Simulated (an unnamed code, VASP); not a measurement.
## In3Se in VASP and in the unnamed code

```
CELL_PARAMETERS angstrom
-5.10292 0.45164 0.20777
0.19942 0.20540 -4.46403
0.89793 -10.21098 0.40871
ATOMIC_POSITIONS crystal
In 0.04257 0.50021 0.77315
In 0.04559 0.50243 0.27250
In 0.54536 0.50081 0.02207
In 0.54665 0.50053 0.52219
In 0.49089 0.03358 0.74656
In 0.49441 0.03600 0.24623
Se 0.91764 0.96292 0.45819
Se 0.91688 0.96352 0.95910
```

Change from the starting cell: cell x2, atoms moved at random (sigma 0.15 Å) and cell strained at random (1.5 %), then relaxed without symmetry.

Alike in both runs: functional PBE; k mesh 4 × 4 × 2; occupations gaussian, width 0.2 eV; no spin polarisation.

The unnamed code relaxed the structure, and its values are those at the end. VASP's run is a single point on that final structure, the one shown.

|  | VASP | unnamed code |
| --- | --- | --- |
| version | VASP 6.6.1 | unnamed code |
| potentials or method | VASP PAW PBE potentials, release 64 (In_d, Se), cutoff 520 eV | scalar-relativistic, plane waves, PAW |
| valence electrons in the cell | 90 | 110 |

VASP gave:

```
gap on the k mesh at the Fermi level (eV) : none
pressure (GPa)                            : 0.1
rms of the force components (eV/Å)        : 0.009
```

Question: Estimate the unnamed code's values.

Answer: gap on the k mesh at the Fermi level (eV): none; pressure (GPa): 0.1; rms of the force components (eV/Å): 0.008.

A gap of «none» marks a metal or a gap that the smearing closes. VASP's potentials hold 90 valence electrons a cell and the unnamed code's 110, so a difference there can come from the potentials and not from the codes.

Cost of the runs:

|  | VASP | unnamed code |
| --- | --- | --- |
| wall time | not given | 158 s |
| run on | 1 core | 1 thread |
| processor | AMD EPYC 7R43 (Zen 3) | Intel Xeon 6975P-C (Granite Rapids) |
| launch command | `mpirun -np 1 vasp_std > vasp.out` | `dft run input.yaml --threads 1 --pin off --max-ram 2560MiB --backend cpu --events-out ev --progress --plain --runs-dir out` |

Each run was timed once on a host shared with other jobs, which can slow it. The unnamed code's time covers its whole relaxation, of 10 steps. The unnamed code was a development build.
